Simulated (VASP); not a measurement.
# InP (R3m) in VASP: single point with r2SCAN

Aim: the single point of InP with r2SCAN.

Everything below comes from runs of VASP 6.6.1. Logs are shortened: lines on timing, memory, paths and dates and some standing lists are left out, and cuts for length are marked.

## Step 1: The cell of the first run

It takes space group R3m (No. 160, trigonal). Conventional cell: a = 4.261 Å, b = 4.261 Å, c = 10.115 Å, α = 90.00°, β = 90.00°, γ = 120.00°. In (site symmetry 3m) has 4 P at 2.56 to 2.59 Å within 3.4 Å. Within 3.4 Å of P (site symmetry 3m) lie 4 In at 2.56 to 2.59 Å.

## Step 2: Single point, r2SCAN, non-collinear spin, zero start, spin-orbit coupling (epitaxial 111 strain +2.0%)

The input, POSCAR:

```
InP
1.0
   -0.0620145514      2.9508488361      2.9508488361
    2.9508488361     -0.0620145514      2.9508488361
    2.9508488361      2.9508488361     -0.0620145514
In P
1 1
Direct
   -0.0016536349     -0.0016536349     -0.0016536349
    0.2516536349      0.2516536349      0.2516536349
```

The input, INCAR.step1:

```
  ALGO = Normal
  EDIFF = 1E-4
  ENCUT = 520
  GGA = PE
  GGA_COMPAT = False
  ISMEAR = -1
  LASPH = True
  LCHARG = False
  LREAL = False
  LSORBIT = True
  LWAVE = True
  MAGMOM = 0 0 0 0 0 0
  NBANDS = 30
  NELM = 150
  PREC = Accurate
  SIGMA = 0.02
```

The input, INCAR.step2:

```
  ALGO = Normal
  EDIFF = 1E-6
  ENCUT = 520
  GGA_COMPAT = False
  ISIF = 2
  ISMEAR = -1
  ISTART = 1
  LASPH = True
  LCHARG = True
  LMIXTAU = True
  LORBIT = 11
  LORBMOM = True
  LREAL = False
  LSORBIT = True
  LVHAR = True
  LWAVE = False
  MAGMOM = 0 0 0 0 0 0
  METAGGA = R2SCAN
  NBANDS = 30
  NELM = 150
  PREC = Accurate
  SIGMA = 0.02
```

The input, KPOINTS:

```
k-points
0
Gamma
  8 8 8
```

Potentials or basis: VASP PAW PBE potentials, release 64 (In_d, P).

Command:

```
cat potpaw_PBE.64/In_d/POTCAR potpaw_PBE.64/P/POTCAR > POTCAR
cp INCAR.step1 INCAR
mpirun -np 1 vasp_ncl > vasp.out
cp INCAR.step2 INCAR
mpirun -np 1 vasp_ncl > vasp.out
```

OUTCAR:

```text
EDIFF = 1E-6
   ENCUT = 520
   ISIF = 2
   ISMEAR = -1
   ISTART = 1
   LASPH = True
   LORBIT = 11
   LREAL = False
   LSORBIT = True
   METAGGA = R2SCAN
   NELM = 150
   PREC = Accurate

 ion  position               nearest neighbor table
   1  0.998  0.998  0.998-   2 2.56   2 2.59   2 2.59   2 2.59
   2  0.252  0.252  0.252-   1 2.56   1 2.59   1 2.59   1 2.59

  LATTYP: Found a trigonal (rhomboedric) cell.
 ALAT       =     4.1735912008
 COS(alpha) =     0.4788784133

  Lattice vectors:

 A1 = (  -0.0620145514,   2.9508488361,   2.9508488361)
 A2 = (   2.9508488361,  -0.0620145514,   2.9508488361)
 A3 = (   2.9508488361,   2.9508488361,  -0.0620145514)

Analysis of symmetry for initial positions (statically):
=====================================================================
 Subroutine PRICEL returns:
 Original cell was already a primitive cell.

 Routine SETGRP: Setting up the symmetry group for a
 trigonal (rhombohedral) supercell.

 Subroutine GETGRP returns: Found  6 space group operations
 (whereof  6 operations were pure point group operations)
 out of a pool of 12 trial point group operations.

The static configuration has the point symmetry C_3v.

Analysis of symmetry for dynamics (positions and initial velocities):
=====================================================================
 Subroutine PRICEL returns:
 Original cell was already a primitive cell.

 Routine SETGRP: Setting up the symmetry group for a
 trigonal (rhombohedral) supercell.

 Subroutine GETGRP returns: Found  6 space group operations
 (whereof  6 operations were pure point group operations)
 out of a pool of 12 trial point group operations.

The dynamic configuration has the point symmetry C_3v.

Analysis of structural, dynamic, and magnetic symmetry:
=====================================================================
 Subroutine PRICEL returns:
 Original cell was already a primitive cell.

 Routine SETGRP: Setting up the symmetry group for a
 trigonal (rhombohedral) supercell.

 Subroutine GETGRP returns: Found  6 space group operations
 (whereof  6 operations were pure point group operations)
 out of a pool of 12 trial point group operations.

The overall configuration has the point symmetry C_3v.

 Subroutine INISYM returns: Found  6 space group operations
 (whereof  6 operations are pure point group operations),
 and found     1 'primitive' translations
[... 965 lines left out ...]
      5.83003      5.83003      5.83003         0.001338      0.001338      0.001338
      1.46958      1.46958      1.46958        -0.001338     -0.001338     -0.001338
 -----------------------------------------------------------------------------------
    total drift:                                0.000357      0.000357      0.000357

  FREE ENERGIE OF THE ION-ELECTRON SYSTEM (eV)
  ---------------------------------------------------
  free  energy   TOTEN  =       -32.3120886440 eV

  energy  without entropy=      -32.3120886439  energy(sigma->0) =      -32.31208864

 orbital moment (x)

 # of ion     p       d       tot
 ----------------------------------------
  1         0.000  -0.000   0.000
  2        -0.000   0.000  -0.000
 ----------------------------------------
           -0.000  -0.000  -0.000

 orbital moment (y)

 # of ion     p       d       tot
 ----------------------------------------
  1        -0.000  -0.000  -0.000
  2        -0.000   0.000  -0.000
 ----------------------------------------
           -0.000  -0.000  -0.000

 orbital moment (z)

 # of ion     p       d       tot
 ----------------------------------------
  1         0.000  -0.000  -0.000
  2         0.000   0.000   0.000
 ----------------------------------------
            0.000  -0.000  -0.000

 Spin-Orbit-Coupling matrix elements

 Ion:    1  E_soc:     -0.0664038
 l=   1
     0.0000000    -0.0047990    -0.0047990
    -0.0047990     0.0000000    -0.0047990
    -0.0047990    -0.0047990     0.0000000
 l=   2
     0.0000000    -0.0012823     0.0000000    -0.0012823    -0.0049861
    -0.0012823     0.0000000    -0.0037395    -0.0012823    -0.0012465
     0.0000000    -0.0037395     0.0000000    -0.0037395     0.0000000
    -0.0012823    -0.0012823    -0.0037395     0.0000000    -0.0012465
    -0.0049861    -0.0012465     0.0000000    -0.0012465     0.0000000
 l=   3
     0.0000000     0.0000000     0.0000000     0.0000000     0.0000000     0.0000000     0.0000000
     0.0000000     0.0000000     0.0000000     0.0000000     0.0000000     0.0000000     0.0000000
     0.0000000     0.0000000     0.0000000     0.0000000     0.0000000     0.0000000     0.0000000
     0.0000000     0.0000000     0.0000000     0.0000000     0.0000000     0.0000000     0.0000000
     0.0000000     0.0000000     0.0000000     0.0000000     0.0000000     0.0000000     0.0000000
     0.0000000     0.0000000     0.0000000     0.0000000     0.0000000     0.0000000     0.0000000
     0.0000000     0.0000000     0.0000000     0.0000000     0.0000000     0.0000000     0.0000000

 Ion:    2  E_soc:     -0.0010417
 l=   1
     0.0000000    -0.0001736    -0.0001736
    -0.0001736     0.0000000    -0.0001736
    -0.0001736    -0.0001736     0.0000000
 l=   2
     0.0000000     0.0000000     0.0000000     0.0000000     0.0000000
     0.0000000     0.0000000     0.0000000     0.0000000     0.0000000
     0.0000000     0.0000000     0.0000000     0.0000000     0.0000000
     0.0000000     0.0000000     0.0000000     0.0000000     0.0000000
     0.0000000     0.0000000     0.0000000     0.0000000     0.0000000
 l=   3
     0.0000000     0.0000000     0.0000000     0.0000000     0.0000000     0.0000000     0.0000000
     0.0000000     0.0000000     0.0000000     0.0000000     0.0000000     0.0000000     0.0000000
     0.0000000     0.0000000     0.0000000     0.0000000     0.0000000     0.0000000     0.0000000
     0.0000000     0.0000000     0.0000000     0.0000000     0.0000000     0.0000000     0.0000000
     0.0000000     0.0000000     0.0000000     0.0000000     0.0000000     0.0000000     0.0000000
     0.0000000     0.0000000     0.0000000     0.0000000     0.0000000     0.0000000     0.0000000
     0.0000000     0.0000000     0.0000000     0.0000000     0.0000000     0.0000000     0.0000000

 total charge

# of ion       s       p       d       tot
------------------------------------------
    1        0.814   0.751   9.896  11.461
    2        1.020   1.486   0.000   2.506
--------------------------------------------------
tot          1.834   2.237   9.896  13.967

 magnetization (x)

# of ion       s       p       d       tot
------------------------------------------
    1        0.000   0.000  -0.000   0.000
    2        0.000   0.000   0.000   0.000
--------------------------------------------------
tot          0.000   0.000  -0.000   0.000

 magnetization (y)

# of ion       s       p       d       tot
------------------------------------------
    1        0.000  -0.000  -0.000  -0.000
    2        0.000   0.000   0.000   0.000
--------------------------------------------------
tot          0.000  -0.000  -0.000  -0.000

 magnetization (z)

# of ion       s       p       d       tot
------------------------------------------
    1        0.000  -0.000  -0.000  -0.000
    2       -0.000   0.000   0.000   0.000
--------------------------------------------------
tot         -0.000   0.000  -0.000  -0.000
```

OUTCAR.step1:

```text
EDIFF = 1E-4
   ENCUT = 520
   GGA = PE
   ISMEAR = -1
   LASPH = True
   LREAL = False
   LSORBIT = True
   NELM = 150
[... 1074 lines left out ...]
     0.0000000     0.0000000     0.0000000     0.0000000     0.0000000     0.0000000     0.0000000
     0.0000000     0.0000000     0.0000000     0.0000000     0.0000000     0.0000000     0.0000000
     0.0000000     0.0000000     0.0000000     0.0000000     0.0000000     0.0000000     0.0000000
     0.0000000     0.0000000     0.0000000     0.0000000     0.0000000     0.0000000     0.0000000
     0.0000000     0.0000000     0.0000000     0.0000000     0.0000000     0.0000000     0.0000000
     0.0000000     0.0000000     0.0000000     0.0000000     0.0000000     0.0000000     0.0000000

=======================================================================

 ========================================================
```

It took 20 min on 1 thread of Intel Xeon 8259CL, shared host; peak memory 0.54 GiB.

Results:

| Quantity | Value |
| --- | --- |
| Free energy | -32.3121 eV |
| Pressure | -2.0 GPa |
| Net moment | 0.00 μB per cell |
| Valence electrons inside the program's atomic spheres | In 11.46; P 2.51 |

Forces on the atoms (eV/Å):
```
In   0.001  0.001  0.001
P   -0.001 -0.001 -0.001
```

Stress tensor (GPa, compression positive):
```
-2.00  0.92  0.92
 0.92 -2.00  0.92
 0.92  0.92 -2.00
```

Moments on the atoms (μB; x, y, z):
```
In  0.00 0.00 0.00
P   0.00 0.00 0.00
```

Caveat: the cell differs from its parent crystal (epitaxial 111 strain +2.0%); the PAW data sets were made with another functional, which shifts forces and pressure a little.
